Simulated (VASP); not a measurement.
**SiW3: single point with PBE**

The system is SiW3.

```xyz
4
Lattice="-2.6038 2.6233 2.6233 2.6038 -2.5842 2.5842 2.6038 2.5842 -2.5842" Properties=species:S:1:pos:R:3 pbc="T T T"
Si    0.0000    0.0000    0.0000
W     0.0000    0.0195    2.6038
W     0.0000    2.6038    0.0195
W     2.6038    0.0000    0.0000
```

This cell differs from its parent crystal: strain +0.0150 x Voigt [0, 0, 0, 1, 0, 0].

```json
{
  "Program": "VASP 6.6.1",
  "Task": "single point",
  "Functional": "PBE",
  "Potentials or basis": "VASP PAW PBE potentials, release 64 (Si, W_sv)",
  "Cutoff": "520 eV",
  "k mesh": "14 × 14 × 14",
  "Occupations": "gaussian, width 0.15 eV",
  "Spin": "no spin polarisation"
}
```

```yaml
Pressure: 0.3 GPa
Band_gap_on_the_k_mesh: zero (bands 23 and 24 overlap by 1.75 eV)
```

Stress tensor (GPa, compression positive):
```
0.35 0.00 0.00
0.00 0.35 1.39
0.00 1.39 0.35
```

Levels at points of the mesh, in eV from the Fermi level:
```tsv
k point	band 21	band 22	band 23	band 24	band 25	band 26
(0.00, 0.00, 0.00)	-0.34	-0.30	0.42	0.42	1.91	1.94
(0.50, 0.00, 0.00)	-1.02	-0.53	-0.43	-0.37	-0.22	0.66
(0.00, 0.50, 0.00)	-1.07	-0.47	-0.41	-0.39	-0.19	0.76
(0.00, 0.50, 0.50)	-1.11	-0.41	-0.40	-0.39	-0.17	0.86
(0.50, 0.50, 0.50)	-2.74	-2.73	0.01	0.01	1.12	1.15
```

It took 25 min on 1 thread of Intel(R) Xeon(R) 6975P-C (Granite Rapids), with other jobs on the host, peak memory 0.77 GiB.

Caveat: the cell differs from its parent crystal (strain +0.0150 x Voigt [0, 0, 0, 1, 0, 0]); spin-orbit coupling is left out, which moves the levels of the heavy elements.
